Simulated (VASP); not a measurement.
# I (Fmmm) in VASP: settings compared

I is run at these levels: BLYP+D4, revPBE; tasks: single point.

Program: VASP 6.6.1. These are calculated values, not measurements. Logs are shortened: lines on timing, memory, paths and dates and some standing lists are left out, and cuts for length are marked.

### 1 The cell of the first run

The structure is orthorhombic, space group Fmmm (No. 69). Conventional cell: a = 4.592 Å, b = 4.601 Å, c = 7.274 Å, α = 90.00°, β = 90.00°, γ = 90.00°. I (site symmetry mmm) has 12 I at 3.25 to 4.30 Å within 4.4 Å.

### 2 Single point, BLYP+D4

Contents of INCAR:

```
SYSTEM = I
AGGAC = 1.0 ; AGGAX = 1.0
ALDAC = 0.0 ; ALDAX = 1.0
ALGO = Normal ; EDIFF = 1E-6
ENCUT = 520 ; GGA = B5
ISIF = 2 ; ISMEAR = -1
IVDW = 13 ; LASPH = .TRUE.
LCHARG = .TRUE. ; LELF = .TRUE.
LREAL = .FALSE. ; LVHAR = .TRUE.
LWAVE = .FALSE. ; NBANDS = 10
NELM = 100 ; PREC = Accurate
SIGMA = 0.05 ; VDW_A1 = 0.44488865
VDW_A2 = 4.0933009 ; VDW_S6 = 1.0
VDW_S8 = 2.34076671
```

Contents of KPOINTS:

```
k-points
0
G
  9 9 9
  0 0 0
```

Contents of POSCAR:

```
I
1.0
    0.0000000000      2.3005114875      3.6371542414
    2.2961027352      0.0000000000      3.6371542414
    2.2961027352      2.3005114875      0.0000000000
I
1
Direct
    0.0000000000      0.0000000000      0.0000000000
```

Potentials or basis: VASP PAW PBE potentials, release 64 (I).

Command:

```
$ cat potpaw_PBE.64/I/POTCAR > POTCAR
$ mpirun -np 1 vasp_std > vasp.out
```

OUTCAR:

```text
SYSTEM = I
   EDIFF = 1E-6
   ENCUT = 520
   GGA = B5
   ISIF = 2
   ISMEAR = -1
   IVDW = 13
   LASPH = .TRUE.
   LREAL = .FALSE.
   NELM = 100
   PREC = Accurate

 ion  position               nearest neighbor table
   1  0.000  0.000  0.000-

  LATTYP: Found a face centered orthorhombic cell.
 ALAT       =     4.5922054704
 B/A-ratio  =     1.0019201024
 C/A-ratio  =     1.5840555327

  Lattice vectors:

 A1 = (   0.0000000000,   2.3005114875,   3.6371542414)
 A2 = (   2.2961027352,   0.0000000000,   3.6371542414)
 A3 = (   2.2961027352,   2.3005114875,   0.0000000000)

Analysis of symmetry for initial positions (statically):
=====================================================================
 Subroutine PRICEL returns:
 Original cell was already a primitive cell.

 Routine SETGRP: Setting up the symmetry group for a
 face centered orthorhombic supercell.

 Subroutine GETGRP returns: Found  8 space group operations
 (whereof  8 operations were pure point group operations)
 out of a pool of  8 trial point group operations.

The static configuration has the point symmetry D_2h.

Analysis of symmetry for dynamics (positions and initial velocities):
=====================================================================
 Subroutine PRICEL returns:
 Original cell was already a primitive cell.

 Routine SETGRP: Setting up the symmetry group for a
 face centered orthorhombic supercell.

 Subroutine GETGRP returns: Found  8 space group operations
 (whereof  8 operations were pure point group operations)
 out of a pool of  8 trial point group operations.

The dynamic configuration has the point symmetry D_2h.

 Subroutine INISYM returns: Found  8 space group operations
 (whereof  8 operations are pure point group operations),
 and found     1 'primitive' translations

----------------------------------------------------------------------------------------

                                     Primitive cell

  volume of cell :      38.4244

  direct lattice vectors                    reciprocal lattice vectors
     0.000000000  2.300511488  3.637154241    -0.217760291  0.217342970  0.137470112
     2.296102735  0.000000000  3.637154241     0.217760291 -0.217342970  0.137470112
     2.296102735  2.300511488  0.000000000     0.217760291  0.217342970 -0.137470112

  length of vectors
     4.303631499  4.301276409  3.250298582     0.336980033  0.336980033  0.336980033

  position of ions in fractional coordinates (direct lattice)
     0.000000000  0.000000000  0.000000000

  ion indices of the primitive-cell ions
   primitive index   ion index
                 1           1

----------------------------------------------------------------------------------------

 KPOINTS: k-points

Automatic generation of k-mesh.
 Grid dimensions read from file:
 generate k-points for:    9    9    9

 Generating k-lattice:

  Cartesian coordinates                     Fractional coordinates (reciprocal lattice)
    -0.024195588  0.024149219  0.015274457     0.111111111  0.000000000  0.000000000
     0.024195588 -0.024149219  0.015274457     0.000000000  0.111111111  0.000000000
     0.024195588  0.024149219 -0.015274457    -0.000000000 -0.000000000  0.111111111

  Length of vectors
     0.037442226  0.037442226  0.037442226

  Shift w.r.t. Gamma in fractional coordinates (k-lattice)
     0.000000000  0.000000000  0.000000000

 Subroutine IBZKPT returns following result:
 ===========================================

 Found    125 irreducible k-points:

 Following reciprocal coordinates:
            Coordinates               Weight
  0.000000  0.000000  0.000000      1.000000
  0.111111 -0.000000 -0.000000      8.000000
  0.222222  0.000000  0.000000      8.000000
  0.333333  0.000000  0.000000      8.000000
  0.444444  0.000000  0.000000      8.000000
  0.111111  0.111111  0.000000      2.000000
[... 16 lines left out ...]
 -0.333333  0.333333  0.000000      4.000000
  0.444444  0.444444  0.000000      2.000000
 [... further k-points ...]
   k-points           NKPTS =    125   k-points in BZ     NKDIM =    125   number of bands    NBANDS=     10
   number of dos      NEDOS =    301   number of ions     NIONS =      1
   total plane-waves  NPLWV =  24576
   dimension x,y,z NGX =    32 NGY =   32 NGZ =   24
   dimension x,y,z NGXF=    64 NGYF=   64 NGZF=   48
   ions per type =               1
   NGX,Y,Z   is equivalent  to a cutoff of  12.36, 12.37, 12.28 a.u.
   NGXF,Y,Z  is equivalent  to a cutoff of  24.72, 24.74, 24.55 a.u.
 SYSTEM =  I
   PREC   = accura    normal or accurate (medium, high low for compatibility)
   ISTART =      0    job   : 0-new  1-cont  2-samecut
   ICHARG =      2    charge: 1-file 2-atom 10-const
   ISPIN  =      1    spin polarized calculation?
   LNONCOLLINEAR =      F non collinear calculations
   LSORBIT =      F    spin-orbit coupling
   LASPH  =      T    aspherical Exc in radial PAW
   ENCUT  =  520.0 eV  38.22 Ry    6.18 a.u.   8.00  8.00  6.04*2*pi/ulx,y,z
   NELM   =    100;   NELMIN=  2; NELMDL= -5     # of ELM steps
   EDIFF  = 0.1E-05   stopping-criterion for ELM
   LREAL  =      F    real-space projection
   EDIFFG = 0.1E-04   stopping-criterion for IOM
   NSW    =      0    number of steps for IOM
   IBRION =     -1    ionic relax: 0-MD 1-quasi-New 2-CG
   NFREE  =      0    steps in history (QN), initial steepest desc. (CG)
   ISIF   =      2    stress and relaxation
   ISYM   =      2    0-nonsym 1-usesym 2-fastsym
   POTIM  = 0.5000    time-step for ionic-motion
   TEBEG  =    0.0;   TEEND  =   0.0 temperature during run
   PSTRESS=    0.0 pullay stress
   NELECT =       7.0000    total number of electrons
   NUPDOWN=      -1.0000    fix difference up-down
   EMIN   =  10.00;   EMAX   =-10.00  energy-range for DOS
   EFERMI =   0.00;   METHOD = LEGACY
   ISMEAR =    -1;   SIGMA  =   0.05  broadening in eV -4-tet -1-fermi 0-gaus
   EFERMI_NEDOS =   21; number of points for ismear=-14 and -15
   IALGO  =     38    algorithm
   IMIX   =      4    mixing-type and parameters
     AMIX     =   0.40;   BMIX     =  1.00
     AMIX_MAG =   1.60;   BMIX_MAG =  1.00
  volume/ion in A,a.u.               =      38.42       259.30
  Fermi-wavevector in a.u.,A,eV,Ry     =   0.928051  1.753762 11.718400  0.861278
  Thomas-Fermi vector in A             =   2.054186
   LORBIT       =      0    0 simple, 1 ext, 2 COOP (PROOUT), +10 PAW based schemes
   GGA     = B5    functional components
   LHFCALC =     F    Hartree Fock is set to
   AEXX    =    0.0000 exact exchange contribution
   IVDW    =    13    specifies the selected vdW correction
   LEPSILON=     F    determine dielectric tensor
   LRPA    =     F    only Hartree local field effects (RPA)
 non-spin polarized calculation
  energy-cutoff  :      520.00
  volume of cell :       38.42
 maximum number of plane-waves:      1050
   NGX = 15   NGY = 15   NGZ = 13

 number of electron       7.0000000 magnetization

 Free energy of the ion-electron system (eV)
  ---------------------------------------------------
  ext. energy  EPLUGINS =         0.00000000
  ---------------------------------------------------
  free energy    TOTEN  =        -0.94530453 eV

  energy without entropy =       -0.93884626  energy(sigma->0) =       -0.94207540

 E-fermi :   4.3122     XC(G=0):  -8.0348

 val. band max:        4.3113160342   @ k =   0.0000   0.1111   0.1111
 cond. band min:       4.3640284883   @ k =   0.2222   0.4444   0.1111
 fundamental gap:      0.0527124541
 Fermi energy:         4.3122335302

 k-point     1 :       0.0000    0.0000    0.0000
  band No.  band energies     occupation
      1      -9.4918      2.00000
      2       2.9502      2.00000
      3       5.2138      0.00000
      4       5.2203      0.00000
      5       9.5746      0.00000
      6      12.0556      0.00000
      7      12.9373      0.00000
      8      16.1927      0.00000
      9      16.2020      0.00000
     10      16.8286      0.00000

 k-point     2 :       0.1111   -0.0000   -0.0000
  band No.  band energies     occupation
      1      -9.3609      2.00000
      2       2.8818      2.00000
      3       4.1938      1.82891
      4       5.2931      0.00000
      5       9.9733      0.00000
      6      12.4553      0.00000
      7      13.7741      0.00000
      8      14.2722      0.00000
      9      16.4043      0.00000
     10      17.3824      0.00000

 k-point     3 :       0.2222    0.0000    0.0000
  band No.  band energies     occupation
      1      -8.9962      2.00000
      2       2.1566      2.00000
      3       2.8951      2.00000
      4       5.4964      0.00000
      5      10.5572      0.00000
      6      12.6808      0.00000
      7      12.9210      0.00000
      8      16.4209      0.00000
      9      16.9588      0.00000
     10      18.1484      0.00000

 k-point     4 :       0.3333    0.0000    0.0000
  band No.  band energies     occupation
      1      -8.5019      2.00000
      2       0.4744      2.00000
      3       2.7622      2.00000
      4       5.7498      0.00000
      5      10.0277      0.00000
      6      13.1956      0.00000
      7      13.6993      0.00000
      8      16.6802      0.00000
      9      17.7039      0.00000
     10      18.2244      0.00000
[... 222 lines left out ...]
 k-point    22 :      -0.4444    0.3333    0.0000
  band No.  band energies     occupation
      1      -8.6864      2.00000
      2       0.7486      2.00000
      3       1.9802      2.00000
      4       5.2341      0.00000
      5      11.9619      0.00000
      6      13.8617      0.00000
      7      15.3049      0.00000
      8      18.4638      0.00000
      9      18.6849      0.00000
     10      19.3763      0.00000

 k-point    23 :      -0.3333    0.3333    0.0000
  band No.  band energies     occupation
      1      -8.2942      2.00000
      2       0.3471      2.00000
      3       1.3360      2.00000
      4       5.5849      0.00000
      5      12.5103      0.00000
      6      12.5735      0.00000
      7      15.2534      0.00000
      8      17.0332      0.00000
      9      18.4792      0.00000
     10      19.9838      0.00000

 k-point    24 :       0.4444    0.4444    0.0000
  band No.  band energies     occupation
      1      -9.0947      2.00000
      2       0.2063      2.00000
      3       4.8576      0.00004
      4       4.8651      0.00003
      5      11.2749      0.00000
      6      11.5652      0.00000
      7      16.2151      0.00000
      8      19.7229      0.00000
      9      19.7260      0.00000
     10      21.1576      0.00000

 [... further k-points ...]

------------------------ aborting loop because EDIFF is reached ----------------------------------------

  DFT-D4 for vdW energy calculation

  Edisp (eV):   -0.70865

  FORCE on cell =-STRESS in cart. coord.  units (eV):
  Direction    XX          YY          ZZ          XY          YZ          ZX
  --------------------------------------------------------------------------------------
  -------------------------------------------------------------------------------------
  Total       0.02225     0.02029     0.00142    -0.00000     0.00000     0.00000
  in kB       0.92780     0.84590     0.05932    -0.00000     0.00000     0.00000
  external pressure =        0.61 kB  Pullay stress =        0.00 kB

 VOLUME and BASIS-vectors are now :
 -----------------------------------------------------------------------------
  energy-cutoff  :      520.00
  volume of cell :       38.42
      direct lattice vectors                 reciprocal lattice vectors
     0.000000000  2.300511488  3.637154241    -0.217760291  0.217342970  0.137470112
     2.296102735  0.000000000  3.637154241     0.217760291 -0.217342970  0.137470112
     2.296102735  2.300511488  0.000000000     0.217760291  0.217342970 -0.137470112

 POSITION                                       TOTAL-FORCE (eV/Angst)
 -----------------------------------------------------------------------------------
      0.00000      0.00000      0.00000        -0.000000      0.000000      0.000000
 -----------------------------------------------------------------------------------
    total drift:                                0.000000     -0.000000     -0.000000

  FREE ENERGIE OF THE ION-ELECTRON SYSTEM (eV)
  ---------------------------------------------------
  free  energy   TOTEN  =        -1.6539547058 eV

  energy  without entropy=       -1.6474964370  energy(sigma->0) =       -1.65072557
```

Wall time 21 s (1 thread of Intel Xeon Platinum 8488C (Sapphire Rapids), shared host); peak memory 0.19 GiB.

Results:

```
Free energy                : -1.6540 eV
Pressure                   : 0.1 GPa
Band gap on the k mesh     : zero (an odd number of electrons rules out a gap without spin polarisation)
Dispersion energy per atom : -0.709 eV
```

Caveat: the PAW data sets were made with another functional, which shifts forces and pressure a little; spin-orbit coupling is left out, which moves the levels of the heavy elements; an odd number of electrons without spin polarisation forces a metal; a magnetic or distorted state may lie lower.

### 3 Single point, revPBE

This run uses another cell than the first one, of 69.56 Å³/atom.

Contents of INCAR:

```
  ALGO = Normal
  EDIFF = 1E-6
  ENCUT = 520
  GGA = RE
  ISIF = 2
  ISMEAR = -1
  LASPH = True
  LCHARG = True
  LELF = True
  LREAL = False
  LVHAR = True
  LWAVE = False
  NBANDS = 10
  NELM = 80
  PREC = Accurate
  SIGMA = 0.05
```

Contents of KPOINTS:

```
k-points
0
Gamma
  9 9 9
```

Contents of POSCAR:

```
I
1.0
    0.0000000000      2.2931991965      6.5045283997
    2.3315561522      0.0000000000      6.5045283997
    2.3315561522      2.2931991965      0.0000000000
I
1
Direct
    0.0000000000      0.0000000000      0.0000000000
```

Potentials or basis: VASP PAW PBE potentials, release 64 (I).

Command:

```
$ cat potpaw_PBE.64/I/POTCAR > POTCAR
$ mpirun -np 1 vasp_std > vasp.out
```

Wall time 62 s (1 thread of Intel Xeon 6975P-C (Granite Rapids), shared host); peak memory 0.28 GiB.

The run converged. Its results:

```
Free energy            : -1.1770 eV
Pressure               : 0.0 GPa
Band gap on the k mesh : zero (an odd number of electrons rules out a gap without spin polarisation)
```

Levels at points of the mesh, in eV from the Fermi level:
```csv
k point,band 1,band 2,band 3,band 4,band 5,band 6,band 7,band 8,band 9
"(0.00, 0.00, 0.00)",-13.49,-2.85,0.69,0.75,4.00,7.23,7.71,9.91,12.14
```

Caveat: the PAW data sets were made with another functional, which shifts forces and pressure a little; spin-orbit coupling is left out, which moves the levels of the heavy elements; an odd number of electrons without spin polarisation forces a metal; a magnetic or distorted state may lie lower.

The gap in the log of VASP goes by the Fermi energy; the results here count the filled bands.